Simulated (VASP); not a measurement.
A run of VASP 6.6.1 is set up as follows.

The input INCAR:

```
SYSTEM = AcAs
  PREC = Accurate
  ENCUT = 500
  EDIFF = 1E-6
  ISMEAR = 0
  SIGMA = 0.05
  LREAL = .False.
  LASPH = .True.
  NELM = 200
  ALGO = Normal
  ISIF = 2
  LWAVE = .False.
  LCHARG = .False.
  GGA = PE
  NBANDS = 15
  GGA_COMPAT = .False.
  LMAXMIX = 6
```

Contents of KPOINTS:

```
Automatic mesh
0
Gamma
  8 8 8
  0 0 0
```

File POSCAR:

```
AcAs
1.0
    0.0000000000      3.4910833506      3.5263468188
    3.5263468188      0.0000000000      3.5263468188
    3.5263468188      3.4910833506      0.0000000000
Ac As
1 1
Direct
    0.0000000000      0.0000000000      0.0000000000
    0.2500000000      0.2500000000      0.2500000000
```

Potentials or basis: VASP PAW PBE potentials, release 64 (Ac, As).

Run with:

```console
$ cat potpaw_PBE.64/Ac/POTCAR potpaw_PBE.64/As/POTCAR > POTCAR
$ mpirun -np 1 vasp_std > vasp.out
```

(1) Estimate the pressure.

(2) Predict the band gap on the k mesh.

Answers

(1) 0.4 GPa.

(2) 1.08 eV (least direct gap 1.44 eV).

Caveat: spin-orbit coupling is left out, which moves the levels of the heavy elements.

The PBE single point behind this (2 atoms in its input) took 2 min (wall time) on one MPI rank of Intel Xeon 8259CL. The host was shared with other jobs, which can slow a run.
